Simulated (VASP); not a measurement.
# PbS2 (Fm-3m) in VASP: a series of runs

Aim: see how the results for PbS2 move with the level of theory and the settings. Levels: PBE-based screened hybrid with 20 % exact exchange, PBE-based screened hybrid with 75 % exact exchange. Tasks: single point.

Program: VASP 6.6.1. These are calculated values, not measurements. Logs are shortened: lines on timing, memory, paths and dates and some standing lists are left out, and cuts for length are marked.

## Step 1: The cell of the first run

Symmetry: Fm-3m, No. 225, cubic system. Conventional cell: a = 6.730 Å, b = 6.730 Å, c = 6.730 Å, α = 90.00°, β = 90.00°, γ = 90.00°. Pb (site symmetry m-3m) has 8 S at 2.91 Å within 3.8 Å. S (site symmetry -43m) has 4 Pb at 2.91 Å and 6 S at 3.37 Å within 3.8 Å.

## Step 2: Single point, PBE-based screened hybrid with 20 % exact exchange

POSCAR reads:

```
PbS2
1.0
    0.0000000000      3.3652050380      3.3652050380
    3.3652050380      0.0000000000      3.3652050380
    3.3652050380      3.3652050380      0.0000000000
Pb S
1 2
Direct
    0.0000000000      0.0000000000      0.0000000000
    0.2500000000      0.2500000000      0.2500000000
    0.7500000000      0.7500000000      0.7500000000
```

INCAR.step1 reads:

```
SYSTEM = PbS2
PREC = Accurate
ENCUT = 400
EDIFF = 1E-5
ISMEAR = -1
SIGMA = 0.02
LREAL = .False.
LASPH = .True.
NELM = 120
ALGO = Normal
ISIF = 2
LWAVE = .True.
NBANDS = 20
GGA = PE
GGA_COMPAT = .False.
```

INCAR.step2 reads:

```
SYSTEM = PbS2
PREC = Accurate
ENCUT = 400
EDIFF = 1E-6
ISMEAR = -1
SIGMA = 0.02
LREAL = .False.
LASPH = .True.
NELM = 120
ALGO = Normal
ISIF = 2
LWAVE = .False.
LCHARG = .True.
GGA = PE
LHFCALC = .True.
AEXX = 0.2
HFSCREEN = 0.2078
PRECFOCK = Normal
LELF = .True.
LVHAR = .True.
NBANDS = 20
ISTART = 1
GGA_COMPAT = .False.
```

KPOINTS reads:

```
regular mesh
0
Gamma
  4 4 4
  0 0 0
```

Potentials or basis: VASP PAW PBE potentials, release 64 (Pb_d, S).

Command:

```bash
$ cat potpaw_PBE.64/Pb_d/POTCAR potpaw_PBE.64/S/POTCAR > POTCAR
$ cp INCAR.step1 INCAR
$ mpirun -np 1 vasp_std > vasp.out
$ cp INCAR.step2 INCAR
$ mpirun -np 1 vasp_std > vasp.out
```

OUTCAR:

```text
SYSTEM = PbS2
   PREC = Accurate
   ENCUT = 400
   EDIFF = 1E-6
   ISMEAR = -1
   LREAL = .False.
   LASPH = .True.
   NELM = 120
   ISIF = 2
   GGA = PE
   LHFCALC = .True.
   AEXX = 0.2
   HFSCREEN = 0.2078
   PRECFOCK = Normal
   ISTART = 1

 ion  position               nearest neighbor table
   1  0.000  0.000  0.000-   2 2.91   3 2.91   3 2.91   3 2.91   3 2.91   2 2.91   2 2.91   2 2.91

   2  0.250  0.250  0.250-   1 2.91   1 2.91   1 2.91   1 2.91
   3  0.750  0.750  0.750-   1 2.91   1 2.91   1 2.91   1 2.91

  LATTYP: Found a face centered cubic cell.
 ALAT       =     6.7304100760

  Lattice vectors:

 A1 = (   0.0000000000,   3.3652050380,   3.3652050380)
 A2 = (   3.3652050380,   0.0000000000,   3.3652050380)
 A3 = (   3.3652050380,   3.3652050380,   0.0000000000)

Analysis of symmetry for initial positions (statically):
=====================================================================
 Subroutine PRICEL returns:
 Original cell was already a primitive cell.

 Routine SETGRP: Setting up the symmetry group for a
 face centered cubic supercell.

 Subroutine GETGRP returns: Found 48 space group operations
 (whereof 48 operations were pure point group operations)
 out of a pool of 48 trial point group operations.

The static configuration has the point symmetry O_h .

Analysis of symmetry for dynamics (positions and initial velocities):
=====================================================================
 Subroutine PRICEL returns:
 Original cell was already a primitive cell.

 Routine SETGRP: Setting up the symmetry group for a
 face centered cubic supercell.

 Subroutine GETGRP returns: Found 48 space group operations
 (whereof 48 operations were pure point group operations)
 out of a pool of 48 trial point group operations.

The dynamic configuration has the point symmetry O_h .

 Subroutine INISYM returns: Found 48 space group operations
 (whereof 48 operations are pure point group operations),
 and found     1 'primitive' translations

----------------------------------------------------------------------------------------

                                     Primitive cell

  volume of cell :      76.2192

  direct lattice vectors                    reciprocal lattice vectors
[... 74 lines left out ...]
   EDIFFG = 0.1E-04   stopping-criterion for IOM
   NSW    =      0    number of steps for IOM
   IBRION =     -1    ionic relax: 0-MD 1-quasi-New 2-CG
   NFREE  =      0    steps in history (QN), initial steepest desc. (CG)
   ISIF   =      2    stress and relaxation
   ISYM   =      3    0-nonsym 1-usesym 2-fastsym
   POTIM  = 0.5000    time-step for ionic-motion
   TEBEG  =    0.0;   TEEND  =   0.0 temperature during run
   PSTRESS=    0.0 pullay stress
   NELECT =      26.0000    total number of electrons
   NUPDOWN=      -1.0000    fix difference up-down
   EMIN   =  10.00;   EMAX   =-10.00  energy-range for DOS
   EFERMI =   0.00;   METHOD = LEGACY
   ISMEAR =    -1;   SIGMA  =   0.02  broadening in eV -4-tet -1-fermi 0-gaus
   EFERMI_NEDOS =   21; number of points for ismear=-14 and -15
   IALGO  =     38    algorithm
   IMIX   =      1    mixing-type and parameters
     AMIX     =   0.40;   BMIX     =  1.00
     AMIX_MAG =   1.60;   BMIX_MAG =  1.00
  volume/ion in A,a.u.               =      25.41       171.45
  Fermi-wavevector in a.u.,A,eV,Ry     =   1.143873  2.161606 17.802476  1.308445
  Thomas-Fermi vector in A             =   2.280567
   LORBIT       =      0    0 simple, 1 ext, 2 COOP (PROOUT), +10 PAW based schemes
   GGA     = PE    functional components
   LHFCALC =     T    Hartree Fock is set to
   PRECFOCK=normal    Normal, Fast or Accurate (Low or Medium for compatibility)
   ENCUT4O =  -1.0   cutoff for four orbital integrals eV
   NKREDX  =     1    reduce k-point grid by
   NKREDY  =     1    reduce k-point grid by
   NKREDZ  =     1    reduce k-point grid by
   AEXX    =    0.2000 exact exchange contribution
   HFSCREEN=    0.2078 screening length (either q_TF or 0.3 A-1)
   HFSCREENC=   0.2078 screening length for correlation (either q_TF or 0.3 A-1)
   ENCUTFOCK=  -1.0 apply spherical cutoff to Coloumb kernel
   IVDW    =     0    specifies the selected vdW correction
   LEPSILON=     F    determine dielectric tensor
   LRPA    =     F    only Hartree local field effects (RPA)
 non-spin polarized calculation
  energy-cutoff  :      400.00
  volume of cell :       76.22
 maximum number of plane-waves:      1411
 NGX is ok and might be reduce to    32
  NGX = 24; NGY = 24; NGZ = 24

 number of electron      26.0000000 magnetization

 Free energy of the ion-electron system (eV)
  ---------------------------------------------------
  ext. energy  EPLUGINS =         0.00000000
  ---------------------------------------------------
  free energy    TOTEN  =       -12.58157890 eV

  energy without entropy =      -12.57363950  energy(sigma->0) =      -12.57760920

 E-fermi :   3.9547     XC(G=0):  -8.0937

 val. band max:        3.8432198418   @ k =  -0.2500   0.2500   0.0000
 cond. band min:       3.9812535803   @ k =   0.5000   0.2500   0.0000
 fundamental gap:      0.1380337385
 Fermi energy:         3.9547322389

 k-point     1 :       0.0000    0.0000    0.0000
  band No.  band energies     occupation
      1     -13.8335      2.00000
      2     -13.8335      2.00000
      3     -13.8335      2.00000
      4     -13.7703      2.00000
      5     -13.7703      2.00000
      6     -10.6968      2.00000
[... 173 lines left out ...]
     19      14.2065      0.00000
     20      14.2065      0.00000

------------------------ aborting loop because EDIFF is reached ----------------------------------------

  FORCE on cell =-STRESS in cart. coord.  units (eV):
  Direction    XX          YY          ZZ          XY          YZ          ZX
  --------------------------------------------------------------------------------------
  -------------------------------------------------------------------------------------
  Total       -0.8300701     -0.8300701     -0.8300701      0.0000000      0.0000000      0.0000000
  in kB      -17.4486073    -17.4486073    -17.4486073      0.0000000      0.0000000      0.0000000
  external PRESSURE =     -17.4486073 kB  Pullay stress =       0.0000000 kB

 VOLUME and BASIS-vectors are now :
 -----------------------------------------------------------------------------
  energy-cutoff  :      400.00
  volume of cell :       76.22
      direct lattice vectors                 reciprocal lattice vectors
     0.000000000  3.365205038  3.365205038    -0.148579357  0.148579357  0.148579357
     3.365205038  0.000000000  3.365205038     0.148579357 -0.148579357  0.148579357
     3.365205038  3.365205038  0.000000000     0.148579357  0.148579357 -0.148579357

 POSITION                                       TOTAL-FORCE (eV/Angst)
 -----------------------------------------------------------------------------------
      0.00000      0.00000      0.00000        -0.000000     -0.000000     -0.000000
      1.68260      1.68260      1.68260        -0.000000      0.000000     -0.000000
      5.04781      5.04781      5.04781         0.000000     -0.000000      0.000000
 -----------------------------------------------------------------------------------
    total drift:                               -0.000001      0.000002      0.000003

  FREE ENERGIE OF THE ION-ELECTRON SYSTEM (eV)
  ---------------------------------------------------
  free  energy   TOTEN  =       -12.5815788980 eV

  energy  without entropy=      -12.5736395036  energy(sigma->0) =      -12.57760920
```

It took 18 min on 1 thread of Oxide Virtual Turin-like, shared host; peak memory 0.25 GiB.

Results:

- Free energy: -12.5816 eV
- Pressure: -1.7 GPa
- Band gap on the k mesh: zero (bands 13 and 14 overlap by 1.49 eV)

Levels at points of the mesh, in eV from the Fermi level:
```tsv
k point	band 10	band 11	band 12	band 13	band 14	band 15	band 16	band 17
(0.00, 0.00, 0.00)	-2.59	-2.59	-1.29	-1.29	-1.29	3.14	3.14	3.14
(0.50, 0.00, 0.00)	-2.99	-2.79	-1.84	-1.84	0.91	5.38	5.38	6.64
(0.50, 0.50, 0.00)	-4.47	-1.05	0.13	0.13	0.42	4.04	6.92	6.92
```

Caveat: the k points lie up to 0.40 Å⁻¹ apart, too coarse for converged energies and pressures of a metal; the structure was generated, so it needn't be the stable form of PbS2; the PAW data sets were made with another functional, which shifts forces and pressure a little; spin-orbit coupling is left out, which moves the levels of the heavy elements.

## Step 3: Single point, PBE-based screened hybrid with 75 % exact exchange

POSCAR is that of step 2.

INCAR.step1 reads:

```
ALGO = Normal ; EDIFF = 1E-5
ENCUT = 400 ; GGA = PE
GGA_COMPAT = F ; ISIF = 2
ISMEAR = -1 ; LASPH = T
LCHARG = F ; LREAL = F
LWAVE = T ; NBANDS = 20
NELM = 120 ; PREC = Accurate
SIGMA = 0.02
```

INCAR.step2 reads:

```
AEXX = 0.75 ; ALGO = Normal
EDIFF = 1E-6 ; ENCUT = 400
GGA = PE ; GGA_COMPAT = F
HFSCREEN = 0.2078 ; ISIF = 2
ISMEAR = -1 ; ISTART = 1
LASPH = T ; LCHARG = F
LHFCALC = T ; LREAL = F
LWAVE = F ; NBANDS = 20
NELM = 120 ; PREC = Accurate
PRECFOCK = Normal ; SIGMA = 0.02
```

KPOINTS reads:

```
k-points
0
Gamma
  4 4 4
```

Potentials or basis: VASP PAW PBE potentials, release 64 (Pb_d, S).

Command:

```bash
$ cat potpaw_PBE.64/Pb_d/POTCAR potpaw_PBE.64/S/POTCAR > POTCAR
$ cp INCAR.step1 INCAR
$ mpirun -np 1 vasp_std > vasp.out
$ cp INCAR.step2 INCAR
$ mpirun -np 1 vasp_std > vasp.out
```

Wall time 28 min (1 thread of Oxide Virtual Turin-like, shared host); peak memory 0.25 GiB.

The run converged. Its results:

```
Free energy            : -17.8868 eV
Pressure               : -9.1 GPa
Band gap on the k mesh : zero (bands 13 and 14 overlap by 2.08 eV)
```

Levels at points of the mesh, in eV from the Fermi level:
| k point | band 10 | band 11 | band 12 | band 13 | band 14 | band 15 | band 16 | band 17 |
| --- | --- | --- | --- | --- | --- | --- | --- | --- |
| (0.00, 0.00, 0.00) | -3.44 | -3.44 | -1.85 | -1.85 | -1.85 | 4.47 | 4.47 | 4.47 |
| (0.50, 0.00, 0.00) | -3.88 | -3.54 | -2.52 | -2.52 | 1.94 | 7.17 | 7.17 | 8.46 |
| (0.50, 0.50, 0.00) | -5.65 | -0.40 | -0.13 | -0.13 | 0.34 | 5.52 | 8.98 | 8.98 |

Caveat: the k points lie up to 0.40 Å⁻¹ apart, too coarse for converged energies and pressures of a metal; the structure was generated, so it needn't be the stable form of PbS2; the PAW data sets were made with another functional, which shifts forces and pressure a little; spin-orbit coupling is left out, which moves the levels of the heavy elements.

The gap in the log of VASP goes by the Fermi energy; the results here count the filled bands.